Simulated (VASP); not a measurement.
# MgZn3O4 (Pm-3m) in VASP: vibrations by perturbation theory with PBE

Aim: the vibrations by perturbation theory of MgZn3O4 with PBE.

Program: VASP 6.6.1. These are calculated values, not measurements. Logs are shortened: lines on timing, memory, paths and dates and some standing lists are left out, and cuts for length are marked.

## 1. The cell of the first run

It takes space group Pm-3m (No. 221, cubic). Conventional cell: a = 4.313 Å, b = 4.313 Å, c = 4.313 Å, α = 90.00°, β = 90.00°, γ = 90.00°. Mg (site symmetry m-3m) has 6 O at 2.16 Å within 2.9 Å. Within 2.9 Å of Zn (site symmetry 4/mmm) lie 6 O at 2.16 Å. Within 2.9 Å of O (site symmetry 4/mmm) lie 2 Mg at 2.16 Å and 4 Zn at 2.16 Å. Within 2.9 Å of O (site symmetry m-3m) lie 6 Zn at 2.16 Å.

## 2. Vibrations by perturbation theory, PBE

INCAR reads:

```
PREC = Accurate
ENCUT = 520
EDIFF = 1E-8
ISMEAR = 0
SIGMA = 0.01
LREAL = False
LASPH = True
NELM = 60
ALGO = Normal
ISIF = 2
LWAVE = False
LCHARG = True
GGA = PE
NBANDS = 41
IBRION = 8
NSW = 1
LEPSILON = True
```

KPOINTS reads:

```
regular mesh
0
Gamma
  6 6 6
```

POSCAR reads:

```
MgZn3O4
1.0
    4.3132375545      0.0000000000      0.0000000000
    0.0000000000      4.3132375545      0.0000000000
    0.0000000000      0.0000000000      4.3132375545
Mg Zn O
1 3 4
Direct
    0.0000000000      0.0000000000      0.0000000000
    0.5000000000      0.0000000000      0.5000000000
    0.5000000000      0.5000000000      0.0000000000
    0.0000000000      0.5000000000      0.5000000000
    0.0000000000      0.5000000000      0.0000000000
    0.5000000000      0.5000000000      0.5000000000
    0.0000000000      0.0000000000      0.5000000000
    0.5000000000      0.0000000000      0.0000000000
```

Potentials or basis: VASP PAW PBE potentials, release 64 (Mg, Zn, O).

Run with:

```
> cat potpaw_PBE.64/Mg/POTCAR potpaw_PBE.64/Zn/POTCAR potpaw_PBE.64/O/POTCAR > POTCAR
> mpirun -np 1 vasp_std > vasp.out
```

OUTCAR:

```text
PREC = Accurate
   ENCUT = 520
   EDIFF = 1E-8
   ISMEAR = 0
   LREAL = False
   LASPH = True
   NELM = 60
   ISIF = 2
   GGA = PE
   IBRION = 8
   NSW = 1
   LEPSILON = True

 ion  position               nearest neighbor table
   1  0.000  0.000  0.000-   5 2.16   7 2.16   8 2.16   7 2.16   5 2.16   8 2.16   2 3.05   4 3.05
                             2 3.05   3 3.05   4 3.05   3 3.05   4 3.05   2 3.05   3 3.05   4 3.05
   2  0.500  0.000  0.500-   6 2.16   7 2.16   8 2.16   8 2.16   6 2.16   7 2.16   1 3.05   1 3.05
                             1 3.05   1 3.05
   3  0.500  0.500  0.000-   5 2.16   6 2.16   8 2.16   6 2.16   8 2.16   5 2.16   1 3.05   1 3.05
                             1 3.05   1 3.05
   4  0.000  0.500  0.500-   5 2.16   6 2.16   7 2.16   5 2.16   7 2.16   6 2.16   1 3.05   1 3.05
                             1 3.05   1 3.05
   5  0.000  0.500  0.000-   1 2.16   3 2.16   4 2.16   4 2.16   1 2.16   3 2.16
   6  0.500  0.500  0.500-   2 2.16   3 2.16   4 2.16   3 2.16   2 2.16   4 2.16
   7  0.000  0.000  0.500-   1 2.16   2 2.16   4 2.16   1 2.16   4 2.16   2 2.16
   8  0.500  0.000  0.000-   1 2.16   2 2.16   3 2.16   2 2.16   3 2.16   1 2.16

  LATTYP: Found a simple cubic cell.
 ALAT       =     4.3132375545

  Lattice vectors:

 A1 = (   4.3132375545,   0.0000000000,   0.0000000000)
 A2 = (   0.0000000000,   4.3132375545,   0.0000000000)
 A3 = (   0.0000000000,   0.0000000000,   4.3132375545)

Analysis of symmetry for initial positions (statically):
[... 1238 lines left out ...]
  5Z     0.000000    0.000000    0.887062    0.000000    0.000000   -0.147773    0.000000    0.000000    0.104940    0.000000    0.000000    2.180685    0.000000    0.000000   -7.486957    0.000000    0.000000    2.255360    0.000000    0.000000    2.492019    0.000000    0.000000   -0.285337
  6X    -0.040851    0.000000   -0.000000    0.029373    0.000000   -0.000000    0.029373   -0.000000   -0.000000    2.487929   -0.000000    0.000000    2.256728    0.000000   -0.000000   -6.767217   -0.000000    0.000000    2.256728   -0.000000   -0.000000   -0.252061    0.000000   -0.000000
  6Y     0.000000   -0.040851    0.000000   -0.000000    2.487929    0.000000   -0.000000    0.029373    0.000000   -0.000000    0.029373    0.000000    0.000000   -0.252061    0.000000    0.000000   -6.767217   -0.000000   -0.000000    2.256728    0.000000   -0.000000    2.256728    0.000000
  6Z    -0.000000   -0.000000   -0.040851   -0.000000   -0.000000    0.029373    0.000000    0.000000    2.487929   -0.000000   -0.000000    0.029373    0.000000   -0.000000    2.256728    0.000000    0.000000   -6.767217   -0.000000   -0.000000   -0.252061    0.000000    0.000000    2.256728
  7X     0.887062    0.000000    0.000000    2.180685    0.000000    0.000000   -0.147773    0.000000    0.000000    0.104940    0.000000    0.000000   -0.285337    0.000000    0.000000    2.255360    0.000000    0.000000   -7.486957    0.000000    0.000000    2.492019    0.000000    0.000000
  7Y     0.000000    0.887062    0.000000    0.000000    0.104940    0.000000    0.000000   -0.147773    0.000000    0.000000    2.180685    0.000000    0.000000    2.492019    0.000000    0.000000    2.255360    0.000000    0.000000   -7.486957    0.000000    0.000000   -0.285337    0.000000
  7Z    -0.000000    0.000000    1.991358    0.000000    0.000000    0.376772   -0.000000    0.000000   -0.159070   -0.000000    0.000000    0.376772   -0.000000    0.000000    2.492943   -0.000000    0.000000   -0.249532    0.000000   -0.000000   -7.322187   -0.000000    0.000000    2.492943
  8X     1.991358   -0.000000   -0.000000    0.376772   -0.000000    0.000000    0.376772   -0.000000    0.000000   -0.159070    0.000000   -0.000000    2.492943   -0.000000    0.000000   -0.249532    0.000000   -0.000000    2.492943    0.000000   -0.000000   -7.322187    0.000000    0.000000
  8Y     0.000000    0.887062    0.000000    0.000000    0.104940    0.000000    0.000000    2.180685    0.000000    0.000000   -0.147773    0.000000    0.000000    2.492019    0.000000    0.000000    2.255360    0.000000    0.000000   -0.285337    0.000000    0.000000   -7.486957    0.000000
  8Z     0.000000    0.000000    0.887062    0.000000    0.000000    2.180685    0.000000    0.000000    0.104940    0.000000    0.000000   -0.147773    0.000000    0.000000   -0.285337    0.000000    0.000000    2.255360    0.000000    0.000000    2.492019    0.000000    0.000000   -7.486957

 Eigenvectors and eigenvalues of the dynamical matrix
 ----------------------------------------------------

   1 f  =   13.744917 THz    86.361861 2PiTHz  458.481083 cm-1    56.844384 meV
             X         Y         Z           dx          dy          dz
      0.000000  0.000000  0.000000    -0.023045   -0.000923   -0.000164
      2.156619  0.000000  2.156619     0.040864   -0.001796    0.000291
      2.156619  2.156619  0.000000     0.040864    0.001637   -0.000319
      0.000000  2.156619  2.156619    -0.044825    0.001637    0.000291
      0.000000  2.156619  0.000000    -0.508632    0.021155   -0.003622
      2.156619  2.156619  2.156619     0.442866    0.017740    0.003154
      0.000000  0.000000  2.156619    -0.508632   -0.020374    0.003761
      2.156619  0.000000  0.000000     0.528133   -0.020374   -0.003622
[... 243 lines left out ...]
  24 f/i=    0.006852 THz     0.043051 2PiTHz    0.228551 cm-1     0.028337 meV
             X         Y         Z           dx          dy          dz
      0.000000  0.000000  0.000000    -0.072566    0.206940    0.193445
      2.156619  0.000000  2.156619    -0.118911    0.339002    0.316989
      2.156619  2.156619  0.000000    -0.118911    0.339103    0.316894
      0.000000  2.156619  2.156619    -0.118875    0.339103    0.316989
      0.000000  2.156619  0.000000    -0.058954    0.168203    0.157158
      2.156619  2.156619  2.156619    -0.058942    0.168088    0.157126
      0.000000  0.000000  2.156619    -0.058954    0.168122    0.157234
      2.156619  0.000000  0.000000    -0.058982    0.168122    0.157158

--------------------------------------------------------------------------------------------------------

 MACROSCOPIC STATIC DIELECTRIC TENSOR IONIC CONTRIBUTION
 ------------------------------------------------------
          17.747847     0.000000    -0.000000
           0.000000    17.747847    -0.000000
          -0.000000    -0.000000    17.747847
 ------------------------------------------------------

 ELASTIC MODULI CONTR FROM IONIC RELAXATION (kBar)
 Direction    XX          YY          ZZ          XY          YZ          ZX
 --------------------------------------------------------------------------------
 XX           0.0000      0.0000      0.0000      0.0000      0.0000      0.0000
 YY           0.0000      0.0000      0.0000      0.0000      0.0000      0.0000
 ZZ           0.0000      0.0000      0.0000      0.0000      0.0000      0.0000
 XY           0.0000      0.0000      0.0000      0.0000      0.0000      0.0000
 YZ           0.0000      0.0000      0.0000      0.0000      0.0000      0.0000
 ZX           0.0000      0.0000      0.0000      0.0000      0.0000      0.0000
 --------------------------------------------------------------------------------

 PIEZOELECTRIC TENSOR IONIC CONTR  for field in x, y, z        (C/m^2)
          XX          YY          ZZ          XY          YZ          ZX
  --------------------------------------------------------------------------------
  x     0.00000     0.00000     0.00000     0.00000     0.00000     0.00000
  y     0.00000     0.00000     0.00000     0.00000     0.00000     0.00000
  z     0.00000     0.00000     0.00000     0.00000     0.00000     0.00000
```

Wall time 32 min (1 thread of Oxide Virtual Turin-like, shared host); peak memory 0.59 GiB.

Results:

```yaml
Electronic_dielectric_tensor_diagonal: 4.92
Born_charges_mean_of_the_diagonal: Mg +2.04; Zn +2.40; O -2.27, -2.44 (each value once) e
Highest_phonon_frequency_at_Γ_LO-TO_splitting_left_out: 458 cm⁻¹
```

Phonon frequencies in cm⁻¹ (negative: imaginary):
```
              q point                                                                                frequencies
(0.000, 0.000, 0.000)  0 0 0 135 135 135 155 155 155 224 224 224 298 298 298 355 355 355 356 356 356 458 458 458
```

Electronic dielectric tensor:
```
4.92 0.00 0.00
0.00 4.92 0.00
0.00 0.00 4.92
```

Born effective charge tensors (e):
atom 1, Mg
```
2.04 0.00 0.00
0.00 2.04 0.00
0.00 0.00 2.04
```
atom 2, Zn
```
2.40 0.00 0.00
0.00 2.40 0.00
0.00 0.00 2.40
```
atom 3, Zn
```
2.40 0.00 0.00
0.00 2.40 0.00
0.00 0.00 2.40
```
atom 4, Zn
```
2.40 0.00 0.00
0.00 2.40 0.00
0.00 0.00 2.40
```
atom 5, O
```
-2.45  0.00  0.00
 0.00 -1.90  0.00
 0.00  0.00 -2.45
```
atom 6, O
```
-2.44  0.00  0.00
 0.00 -2.44  0.00
 0.00  0.00 -2.44
```
atom 7, O
```
-2.45  0.00  0.00
 0.00 -2.45  0.00
 0.00  0.00 -1.90
```
atom 8, O
```
-1.90  0.00  0.00
 0.00 -2.45  0.00
 0.00  0.00 -2.45
```
